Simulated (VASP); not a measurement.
A run of VASP 6.6.1 is set up as follows.

The input INCAR:

```
SYSTEM = Be3B2
ALGO = Normal
EDIFF = 1E-6
ENCUT = 600
GGA = PE
GGA_COMPAT = .False.
ISIF = 2
ISMEAR = 0
LASPH = .True.
LCHARG = .False.
LREAL = .False.
LWAVE = .False.
NBANDS = 14
NELM = 120
PREC = Accurate
SIGMA = 0.1
```

KPOINTS

```
k-points
0
Gamma
  6 6 4
  0 0 0
```

The input POSCAR:

```
Be3B2
1.0
    2.9589095026      0.0000000000      0.0000000000
   -1.4794547513      2.5624907967      0.0000000000
    0.0000000000      0.0000000000      4.6035825510
Be B
3 2
Direct
    0.0000000000      0.0000000000      0.0000000000
    0.3333333333      0.6666666667      0.6450000000
    0.6666666667      0.3333333333      0.3550000000
    0.3333333333      0.6666666667      0.2450000000
    0.6666666667      0.3333333333      0.7550000000
```

Potentials or basis: VASP PAW PBE potentials, release 64 (Be, B).

Run with:

```bash
$ cat potpaw_PBE.64/Be/POTCAR potpaw_PBE.64/B/POTCAR > POTCAR
$ mpirun -np 1 vasp_std > vasp.out
```

Question: Estimate the band gap on the k mesh.

Answer: Zero (bands 6 and 7 overlap by 3.83 eV).

Question: What does it give for the pressure?

Answer: 32.1 GPa.

Question: Estimate the largest force.

Answer: 1.702 eV/Å.

Stress tensor (GPa, compression positive):
```
45.30  0.00  0.00
 0.00 45.30  0.00
 0.00  0.00  5.57
```

Caveat: the k points lie up to 0.41 Å⁻¹ apart, too coarse for converged energies and pressures of a metal; forces of over 1 eV/Å act on the atoms, so gaps and moduli don't describe the material at rest.

Cost: the PBE single point behind this (5 atoms in its input) took 12 s on one MPI rank of AMD EPYC 7R13. The host was shared with other jobs.
